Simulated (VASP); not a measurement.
Input of a VASP 6.6.1 run:

Contents of INCAR:

```
ALGO = Normal
EDIFF = 1E-6
ENCUT = 500
GGA = PE
GGA_COMPAT = False
ISIF = 2
ISMEAR = -1
LASPH = True
LCHARG = False
LMAXMIX = 6
LREAL = False
LWAVE = False
NBANDS = 26
NELM = 200
PREC = Accurate
SIGMA = 0.1
```

KPOINTS

```
k-points
0
Gamma
  4 4 4
```

The input POSCAR:

```
LaP3Pd
1.0
    4.3487070000      0.0000000000      0.0000000000
    0.0000000000      4.3487070000      0.0000000000
    0.0000000000      0.0000000000      4.3487070000
Pd P La
1 3 1
Direct
    0.0000000000      0.0000000000      0.0000000000
    0.5000000000      0.0000000000      0.0000000000
    0.0000000000      0.5000000000      0.0000000000
    0.0000000000      0.0000000000      0.5000000000
    0.5000000000      0.5000000000      0.5000000000
```

Potentials or basis: VASP PAW PBE potentials, release 64 (Pd, P, La).

Command:

```sh
$ cat potpaw_PBE.64/Pd/POTCAR potpaw_PBE.64/P/POTCAR potpaw_PBE.64/La/POTCAR > POTCAR
$ mpirun -np 1 vasp_std > vasp.out
```

Estimate the band gap on the k mesh.

zero (bands 18 and 19 overlap by 2.02 eV).

Predict the pressure.

39.5 GPa.

Caveat: the k points lie up to 0.36 Å⁻¹ apart, too coarse for converged energies and pressures of a metal; spin-orbit coupling is left out, which moves the levels of the heavy elements.

Timing: the PBE single point behind this (5 atoms in its input) took 28 s of wall time on one MPI rank of Intel Xeon Platinum 8259CL (Skylake/Cascade Lake). The host was shared with other jobs, which can slow a run.
